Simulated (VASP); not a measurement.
# OF2 (Pnma) in VASP: single point with PBEsol

Aim: the single point of OF2 with PBEsol.

Everything below comes from runs of VASP 6.6.1. Logs are shortened: lines on timing, memory, paths and dates and some standing lists are left out, and cuts for length are marked.

### 1 The cell of the first run

Symmetry: Pnma, No. 62, orthorhombic system. Conventional cell: a = 10.832 Å, b = 3.566 Å, c = 6.055 Å, α = 90.00°, β = 90.00°, γ = 90.00°. O (site symmetry m) has 2 F at 1.40 to 1.41 Å within 1.9 Å. F (site symmetry m) has 1 O at 1.41 Å within 1.9 Å. F (site symmetry m) has 1 O at 1.40 Å within 1.9 Å.

### 2 Single point, PBEsol

INCAR

```
SYSTEM = OF2
ALGO = Normal
EDIFF = 1E-7
ENCUT = 520
GGA = PS
ISIF = 2
ISMEAR = -1
LASPH = .TRUE.
LCHARG = .FALSE.
LREAL = .FALSE.
LWAVE = .FALSE.
NBANDS = 52
NELM = 80
PREC = Accurate
SIGMA = 0.03
```

KPOINTS

```
k-points
0
G
  2 6 4
  0 0 0
```

POSCAR

```
OF2
1.0
   10.8322261589      0.0000000000      0.0000000000
    0.0000000000      3.5659031929      0.0000000000
    0.0000000000      0.0000000000      6.0554618794
O F
4 8
Direct
    0.3663692128      0.2500000000      0.8773678956
    0.8663692128      0.2500000000      0.6226321044
    0.6336307872      0.7500000000      0.1226321044
    0.1336307872      0.7500000000      0.3773678956
    0.9575551003      0.2500000000      0.7877634191
    0.4575551003      0.2500000000      0.7122365809
    0.0424448997      0.7500000000      0.2122365809
    0.5424448997      0.7500000000      0.2877634191
    0.2544565027      0.2500000000      0.7603035912
    0.7544565027      0.2500000000      0.7396964088
    0.7455434973      0.7500000000      0.2396964088
    0.2455434973      0.7500000000      0.2603035912
```

Potentials or basis: VASP PAW PBE potentials, release 64 (O, F).

Launch:

```bash
$ cat potpaw_PBE.64/O/POTCAR potpaw_PBE.64/F/POTCAR > POTCAR
$ mpirun -np 1 vasp_std > vasp.out
```

OUTCAR:

```text
SYSTEM = OF2
   EDIFF = 1E-7
   ENCUT = 520
   GGA = PS
   ISIF = 2
   ISMEAR = -1
   LASPH = .TRUE.
   LREAL = .FALSE.
   NELM = 80
   PREC = Accurate

 ion  position               nearest neighbor table
   1  0.366  0.250  0.877-   9 1.40   6 1.41
   2  0.866  0.250  0.623-  10 1.40   5 1.41
   3  0.634  0.750  0.123-  11 1.40   8 1.41
   4  0.134  0.750  0.377-  12 1.40   7 1.41
   5  0.958  0.250  0.788-   2 1.41
   6  0.458  0.250  0.712-   1 1.41
   7  0.042  0.750  0.212-   4 1.41
   8  0.542  0.750  0.288-   3 1.41
   9  0.254  0.250  0.760-   1 1.40
  10  0.754  0.250  0.740-   2 1.40
  11  0.746  0.750  0.240-   3 1.40
  12  0.246  0.750  0.260-   4 1.40

  LATTYP: Found a simple orthorhombic cell.
 ALAT       =     3.5659031929
 B/A-ratio  =     1.6981565544
 C/A-ratio  =     3.0377230039

  Lattice vectors:

 A1 = (   0.0000000000,   3.5659031929,   0.0000000000)
 A2 = (   0.0000000000,   0.0000000000,   6.0554618794)
 A3 = (  10.8322261589,   0.0000000000,   0.0000000000)

Analysis of symmetry for initial positions (statically):
=====================================================================
 Subroutine PRICEL returns:
 Original cell was already a primitive cell.

 Routine SETGRP: Setting up the symmetry group for a
 simple orthorhombic supercell.

 Subroutine GETGRP returns: Found  8 space group operations
 (whereof  2 operations were pure point group operations)
 out of a pool of  8 trial point group operations.

The static configuration has the point symmetry S_2 .
 The point group associated with its full space group is D_2h.

Analysis of symmetry for dynamics (positions and initial velocities):
=====================================================================
 Subroutine PRICEL returns:
 Original cell was already a primitive cell.

 Routine SETGRP: Setting up the symmetry group for a
 simple orthorhombic supercell.

 Subroutine GETGRP returns: Found  8 space group operations
 (whereof  2 operations were pure point group operations)
 out of a pool of  8 trial point group operations.

The dynamic configuration has the point symmetry S_2 .
 The point group associated with its full space group is D_2h.

 Subroutine INISYM returns: Found  8 space group operations
 (whereof  2 operations are pure point group operations),
 and found     1 'primitive' translations

----------------------------------------------------------------------------------------

                                     Primitive cell

  volume of cell :     233.9023

  direct lattice vectors                    reciprocal lattice vectors
    10.832226159  0.000000000  0.000000000     0.092317127  0.000000000  0.000000000
     0.000000000  3.565903193  0.000000000     0.000000000  0.280433861  0.000000000
     0.000000000  0.000000000  6.055461879     0.000000000  0.000000000  0.165140169

  length of vectors
    10.832226159  3.565903193  6.055461879     0.092317127  0.280433861  0.165140169

  position of ions in fractional coordinates (direct lattice)
     0.366369213  0.250000000  0.877367896
     0.866369213  0.250000000  0.622632104
     0.633630787  0.750000000  0.122632104
     0.133630787  0.750000000  0.377367896
     0.957555100  0.250000000  0.787763419
     0.457555100  0.250000000  0.712236581
     0.042444900  0.750000000  0.212236581
     0.542444900  0.750000000  0.287763419
     0.254456503  0.250000000  0.760303591
     0.754456503  0.250000000  0.739696409
     0.745543497  0.750000000  0.239696409
     0.245543497  0.750000000  0.260303591

  ion indices of the primitive-cell ions
   primitive index   ion index
                 1           1
                 2           2
                 3           3
                 4           4
                 5           5
                 6           6
                 7           7
                 8           8
                 9           9
                10          10
                11          11
                12          12

----------------------------------------------------------------------------------------

 KPOINTS: k-points

Automatic generation of k-mesh.
 Grid dimensions read from file:
 generate k-points for:    2    6    4

 Generating k-lattice:

  Cartesian coordinates                     Fractional coordinates (reciprocal lattice)
     0.046158564  0.000000000  0.000000000     0.500000000  0.000000000  0.000000000
     0.000000000  0.046738977  0.000000000     0.000000000  0.166666667  0.000000000
     0.000000000  0.000000000  0.041285042     0.000000000  0.000000000  0.250000000

  Length of vectors
     0.046158564  0.046738977  0.041285042

  Shift w.r.t. Gamma in fractional coordinates (k-lattice)
     0.000000000  0.000000000  0.000000000

 Subroutine IBZKPT returns following result:
 ===========================================

 Found     24 irreducible k-points:

 Following reciprocal coordinates:
            Coordinates               Weight
  0.000000  0.000000  0.000000      1.000000
  0.500000  0.000000  0.000000      1.000000
  0.000000  0.166667  0.000000      2.000000
  0.500000  0.166667  0.000000      2.000000
  0.000000  0.333333  0.000000      2.000000
  0.500000  0.333333  0.000000      2.000000
[... 16 lines left out ...]
  0.000000  0.500000  0.500000      1.000000
  0.500000  0.500000  0.500000      1.000000
   k-points           NKPTS =     24   k-points in BZ     NKDIM =     24   number of bands    NBANDS=     52
   number of dos      NEDOS =    301   number of ions     NIONS =     12
   total plane-waves  NPLWV = 112896
   dimension x,y,z NGX =    84 NGY =   28 NGZ =   48
   dimension x,y,z NGXF=   168 NGYF=   56 NGZF=   96
   ions per type =               4   8
   NGX,Y,Z   is equivalent  to a cutoff of  12.89, 13.05, 13.18 a.u.
   NGXF,Y,Z  is equivalent  to a cutoff of  25.78, 26.11, 26.36 a.u.
 SYSTEM =  OF2
   PREC   = accura    normal or accurate (medium, high low for compatibility)
   ISTART =      0    job   : 0-new  1-cont  2-samecut
   ICHARG =      2    charge: 1-file 2-atom 10-const
   ISPIN  =      1    spin polarized calculation?
   LNONCOLLINEAR =      F non collinear calculations
   LSORBIT =      F    spin-orbit coupling
   LASPH  =      T    aspherical Exc in radial PAW
   ENCUT  =  520.0 eV  38.22 Ry    6.18 a.u.  20.14  6.63 11.26*2*pi/ulx,y,z
   NELM   =     80;   NELMIN=  2; NELMDL= -5     # of ELM steps
   EDIFF  = 0.1E-06   stopping-criterion for ELM
   LREAL  =      F    real-space projection
   EDIFFG = 0.1E-05   stopping-criterion for IOM
   NSW    =      0    number of steps for IOM
   IBRION =     -1    ionic relax: 0-MD 1-quasi-New 2-CG
   NFREE  =      0    steps in history (QN), initial steepest desc. (CG)
   ISIF   =      2    stress and relaxation
   ISYM   =      2    0-nonsym 1-usesym 2-fastsym
   POTIM  = 0.5000    time-step for ionic-motion
   TEBEG  =    0.0;   TEEND  =   0.0 temperature during run
   PSTRESS=    0.0 pullay stress
   NELECT =      80.0000    total number of electrons
   NUPDOWN=      -1.0000    fix difference up-down
   EMIN   =  10.00;   EMAX   =-10.00  energy-range for DOS
   EFERMI =   0.00;   METHOD = LEGACY
   ISMEAR =    -1;   SIGMA  =   0.03  broadening in eV -4-tet -1-fermi 0-gaus
   EFERMI_NEDOS =   21; number of points for ismear=-14 and -15
   IALGO  =     38    algorithm
   IMIX   =      4    mixing-type and parameters
     AMIX     =   0.40;   BMIX     =  1.00
     AMIX_MAG =   1.60;   BMIX_MAG =  1.00
  volume/ion in A,a.u.               =      19.49       131.54
  Fermi-wavevector in a.u.,A,eV,Ry     =   1.144880  2.163510 17.833840  1.310750
  Thomas-Fermi vector in A             =   2.281570
   LORBIT       =      0    0 simple, 1 ext, 2 COOP (PROOUT), +10 PAW based schemes
   GGA     = PS    functional components
   LHFCALC =     F    Hartree Fock is set to
   AEXX    =    0.0000 exact exchange contribution
   IVDW    =     0    specifies the selected vdW correction
   LEPSILON=     F    determine dielectric tensor
   LRPA    =     F    only Hartree local field effects (RPA)
 non-spin polarized calculation
  energy-cutoff  :      520.00
  volume of cell :      233.90
 maximum number of plane-waves:      6330
 NGX is ok and might be reduce to    84

 number of electron      80.0000086 magnetization

 Free energy of the ion-electron system (eV)
  ---------------------------------------------------
  ext. energy  EPLUGINS =         0.00000000
  ---------------------------------------------------
  free energy    TOTEN  =       -36.53673340 eV

  energy without entropy =      -36.53673340  energy(sigma->0) =      -36.53673340

 E-fermi :  -3.1774     XC(G=0):  -6.6272

 val. band max:       -3.8845650103   @ k =   0.0000   0.0000   0.0000
 cond. band min:      -1.0271800045   @ k =   0.0000   0.0000   0.0000
 fundamental gap:      2.8573850058
 Fermi energy:        -3.1774164165

 k-point     1 :       0.0000    0.0000    0.0000
  band No.  band energies     occupation
      1     -30.4374      2.00000
      2     -30.4172      2.00000
      3     -30.4057      2.00000
      4     -30.3986      2.00000
      5     -27.4881      2.00000
      6     -27.4878      2.00000
[... 44 lines left out ...]
     51       4.5864      0.00000
     52       6.6167      0.00000

 k-point     2 :       0.5000    0.0000    0.0000
  band No.  band energies     occupation
      1     -30.4292      2.00000
      2     -30.4292      2.00000
      3     -30.4005      2.00000
      4     -30.4005      2.00000
      5     -27.4917      2.00000
      6     -27.4917      2.00000
[... 44 lines left out ...]
     51       5.9065      0.00000
     52       5.9065      0.00000

 k-point     3 :       0.0000    0.1667    0.0000
  band No.  band energies     occupation
      1     -30.4301      2.00000
      2     -30.4121      2.00000
      3     -30.4020      2.00000
      4     -30.3967      2.00000
      5     -27.4841      2.00000
      6     -27.4837      2.00000
[... 44 lines left out ...]
     51       4.9083      0.00000
     52       6.9526      0.00000
[... 1046 lines left out ...]
 k-point    23 :       0.0000    0.5000    0.5000
  band No.  band energies     occupation
      1     -30.3995      2.00000
      2     -30.3995      2.00000
      3     -30.3930      2.00000
      4     -30.3930      2.00000
      5     -27.4731      2.00000
      6     -27.4731      2.00000
[... 44 lines left out ...]
     51       7.1612      0.00000
     52       7.1612      0.00000

 k-point    24 :       0.5000    0.5000    0.5000
  band No.  band energies     occupation
      1     -30.3963      2.00000
      2     -30.3963      2.00000
      3     -30.3963      2.00000
      4     -30.3963      2.00000
      5     -27.4647      2.00000
      6     -27.4647      2.00000
[... 44 lines left out ...]
     51       6.7921      0.00000
     52       6.7921      0.00000

------------------------ aborting loop because EDIFF is reached ----------------------------------------

  FORCE on cell =-STRESS in cart. coord.  units (eV):
  Direction    XX          YY          ZZ          XY          YZ          ZX
  --------------------------------------------------------------------------------------
  -------------------------------------------------------------------------------------
  Total        2.4355145     -0.5484763      1.0193384      0.0000000      0.0000000      0.0000000
  in kB       16.6827164     -3.7569367      6.9822347      0.0000000      0.0000000      0.0000000
  external PRESSURE =       6.6360048 kB  Pullay stress =       0.0000000 kB

 VOLUME and BASIS-vectors are now :
 -----------------------------------------------------------------------------
  energy-cutoff  :      520.00
  volume of cell :      233.90
      direct lattice vectors                 reciprocal lattice vectors
    10.832226159  0.000000000  0.000000000     0.092317127  0.000000000  0.000000000
     0.000000000  3.565903193  0.000000000     0.000000000  0.280433861  0.000000000
     0.000000000  0.000000000  6.055461879     0.000000000  0.000000000  0.165140169

 POSITION                                       TOTAL-FORCE (eV/Angst)
 -----------------------------------------------------------------------------------
      3.96859      0.89148      5.31287         0.063469      0.000000      0.453200
      9.38471      0.89148      3.77032         0.063469     -0.000000     -0.453200
      6.86363      2.67443      0.74259        -0.063469     -0.000000     -0.453200
      1.44752      2.67443      2.28514        -0.063469     -0.000000      0.453200
     10.37245      0.89148      4.77027         0.300816     -0.000000      0.267986
      4.95634      0.89148      4.31292         0.300816     -0.000000     -0.267986
      0.45977      2.67443      1.28519        -0.300816     -0.000000     -0.267986
      5.87589      2.67443      1.74254        -0.300816     -0.000000      0.267986
      2.75633      0.89148      4.60399        -0.364041     -0.000000     -0.185896
      8.17244      0.89148      4.47920        -0.364041     -0.000000      0.185896
      8.07590      2.67443      1.45147         0.364041      0.000000      0.185896
      2.65978      2.67443      1.57626         0.364041      0.000000     -0.185896
 -----------------------------------------------------------------------------------
    total drift:                                0.000000     -0.000000     -0.000000

  FREE ENERGIE OF THE ION-ELECTRON SYSTEM (eV)
  ---------------------------------------------------
  free  energy   TOTEN  =       -36.5367333953 eV

  energy  without entropy=      -36.5367333953  energy(sigma->0) =      -36.53673340
```

Wall time 6 min (1 thread of AMD EPYC 7R43 (Zen 3), shared host); peak memory 0.37 GiB.

What came out:

```yaml
Free_energy: -36.5367 eV
Pressure: 0.7 GPa
Largest_force: 0.458 eV/Å
Band_gap_on_the_k_mesh: 2.86 eV
```

Forces on the atoms (eV/Å):
```
O    0.063  0.000  0.453
O    0.063  0.000 -0.453
O   -0.063  0.000 -0.453
O   -0.063  0.000  0.453
F    0.301  0.000  0.268
F    0.301  0.000 -0.268
F   -0.301  0.000 -0.268
F   -0.301  0.000  0.268
F   -0.364  0.000 -0.186
F   -0.364  0.000  0.186
F    0.364  0.000  0.186
F    0.364  0.000 -0.186
```

Caveat: this functional lacks dispersion, which holds the molecules together, so the pressure and a relaxed volume are unreliable; the PAW data sets were made with another functional, which shifts forces and pressure a little. A k mesh can miss the band edges.
